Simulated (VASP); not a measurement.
Wanted: the native input for a VASP 6.6.1 run.

```
Task                   : single point
Functional             : PBE
Potentials or basis    : VASP PAW PBE potentials, release 64 (Al, N)
Cutoff                 : 520 eV
k mesh                 : 6 × 6 × 1
Occupations            : methfessel-paxton, width 0.05 eV
Spin                   : no spin polarisation
Dipole correction      : yes
Further INCAR settings : ALGO = Normal; EDIFF = 1e-06; NBANDS = 11; NELMDL = -8
```

The structure of AlN lies in POSCAR:

```
AlN
1.0
    3.1042429542      0.0000000000      0.0000000000
   -1.5521214771      2.6883532579      0.0000000000
    0.0000000000      0.0000000000     24.6000000000
Al N
1 1
Direct
    0.3333333333      0.6666666667      0.3333333333
    0.6666666667      0.3333333333      0.3333333333
```

These files were run (other wordings do the same):

INCAR

```
SYSTEM = AlN
PREC     = Accurate       ! precision mode
ENCUT    = 520            ! plane-wave cutoff, eV
EDIFF    = 1E-6           ! SCF threshold, eV
ISMEAR   = 1              ! smearing method
SIGMA    = 0.05           ! smearing width, eV
LREAL    = .False.        ! projectors in reciprocal space
LASPH    = .True.         ! aspherical terms in the spheres
NELM     = 120            ! most SCF steps
ALGO     = Normal         ! electronic algorithm
ISIF     = 2              ! what is computed and relaxed
LWAVE    = .False.        ! write WAVECAR
LCHARG   = .True.         ! write CHGCAR
LDIPOL   = .True.       
IDIPOL   = 3            
DIPOL    = 0.5 0.5 0.333
GGA      = PE             ! functional
LELF     = .True.         ! ELF
LVHAR    = .True.       
LVACPOTAV= .True.       
NBANDS   = 11             ! bands
GGA_COMPAT= .False.      
NELMDL   = -8
```

KPOINTS

```
regular mesh
0
Gamma
  6 6 1
  0 0 0
```

Potentials or basis: VASP PAW PBE potentials, release 64 (Al, N).

Launch:

```console
$ cat potpaw_PBE.64/Al/POTCAR potpaw_PBE.64/N/POTCAR > POTCAR
$ mpirun -np 1 vasp_std > vasp.out
```

Results of the run:

```yaml
Band_gap_on_the_k_mesh: 2.97 eV (least direct gap 3.66 eV)
```

Run time: 59 s on 1 thread of Intel Xeon 8481C, on a shared host, peak memory 0.3 GiB.
